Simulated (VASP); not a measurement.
# InP: relaxation of cell and atoms with LDA

InP:

```
CELL_PARAMETERS angstrom
0.00000 2.98003 2.98003
2.98003 0.00000 2.98003
2.98003 2.98003 0.00000
ATOMIC_POSITIONS crystal
In 0.00000 0.00000 0.00000
P 0.25000 0.25000 0.25000
```

```json
{
  "Program": "VASP 6.6.1",
  "Task": "relaxation of cell and atoms",
  "Functional": "LDA",
  "Potentials or basis": "VASP PAW LDA potentials, release 64 (In_d, P)",
  "Cutoff": "500 eV",
  "k mesh": "10 × 10 × 10",
  "Occupations": "gaussian, width 0.02 eV",
  "Spin": "no spin polarisation",
  "Dipole correction": "no",
  "Further INCAR settings": "ALGO = Normal; EDIFF = 1e-07; IBRION = 2; EDIFFG = -0.005; NSW = 70; ISIF = 3"
}
```

| Property | Result |
| --- | --- |
| Relaxed volume | 24.74 Å³/atom |
| Relaxed cell | a = 4.121 Å, b = 4.121 Å, c = 4.121 Å, α = 60.00°, β = 60.00°, γ = 60.00° |
| Space group after relaxing (to 0.1 Å) | F-43m (No. 216) |
| Energy gained by relaxing | 23.5 meV/atom |
| Ionic steps | 3 |
| Pressure after relaxing | 0.0 GPa |
| Band gap on the k mesh | 0.60 eV |

Step by step:
| step | energy change (eV) | largest force (eV/Å) | pressure (GPa) | volume (Å³) |
| --- | --- | --- | --- | --- |
| 1 | 0.0000 | 0.0000 | -4.12 | 52.93 |
| 2 | -0.0349 | 0.0000 | 2.53 | 47.89 |
| 3 | -0.0471 | 0.0000 | -0.02 | 49.49 |

Final structure:
```xyz
2
Lattice="0.0000 2.9140 2.9140 2.9140 0.0000 2.9140 2.9140 2.9140 0.0000" Properties=species:S:1:pos:R:3 pbc="T T T"
In    0.0000    0.0000    0.0000
P     1.4570    1.4570    1.4570
```

Levels at points of the mesh, in eV from the valence-band top:
```
           k point  band 5  band 6  band 7  band 8  band 9  band 10  band 11  band 12  band 13
(0.00, 0.00, 0.00)  -14.06  -11.66    0.00    0.00    0.00     0.60     3.96     3.96     3.96
(0.50, 0.00, 0.00)  -14.04   -9.85   -5.92   -1.02   -1.02     1.37     4.71     4.71     6.93
(0.50, 0.50, 0.00)  -14.02   -9.16   -5.93   -2.42   -2.42     1.57     2.12     9.10     9.54
```

Wall time 50 s on 1 thread of Intel Xeon 8481C, on a shared host, peak memory 0.18 GiB.

Caveat: semilocal functionals underestimate gaps, and a narrow one can read as zero; spin-orbit coupling is left out, which moves the levels of the heavy elements. Zero-point motion and thermal expansion aren't in these numbers.
